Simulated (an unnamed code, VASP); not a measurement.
Two plane-wave programs on CsI

```
Cs I
1.0
     0.00000    4.37102    4.37102
     4.37102    0.00000    4.37102
     4.37102    4.37102    0.00000
Cs I
1 1
Direct
  0.00000 0.00000 0.00000
  0.25000 0.25000 0.25000
```

Alike in both runs: task single point; functional PBE-based screened hybrid; k mesh 2 × 2 × 2; no spin polarisation.

|  | VASP | unnamed code |
| --- | --- | --- |
| version | VASP 6.6.1 | unnamed code |
| potentials or method | VASP PAW PBE potentials, release 64 (Cs_sv, I) | plane waves |
| plane-wave cutoff (eV) | 400 | 420 |
| occupations | gaussian, width 0.01 eV | fixed |
| valence electrons in the cell | 16 | 26 |

|  | VASP | unnamed code | unnamed code less VASP |
| --- | --- | --- | --- |
| gap on the k mesh at the Fermi level (eV) | 4.38 | 4.38 | +0.003 |
| pressure (GPa) | -0.1 | 0.0 | +0.02 |

VASP's potentials were made for PBE, not for PBE-based screened hybrid. VASP's potentials hold 16 valence electrons a cell and the unnamed code's 26, so a difference there can come from the potentials and not from the codes. The unnamed code's warnings: stress exchange threshold loose, stress scf threshold loose.

The k mesh is coarse, so the values compare programs but aren't converged. Spin-orbit coupling is off throughout.

Cost of the runs:

- unnamed code: 10 s of wall time on 4 threads (processor not recorded), started by `dft run input.yaml --threads 4 --pin off --max-ram 3686MiB --backend cpu --events-out ev --progress --plain --runs-dir out`.

Each time is that of a single run on a shared host, so it is rough. A run may also have computed things that aren't shown. The unnamed code was a development build.
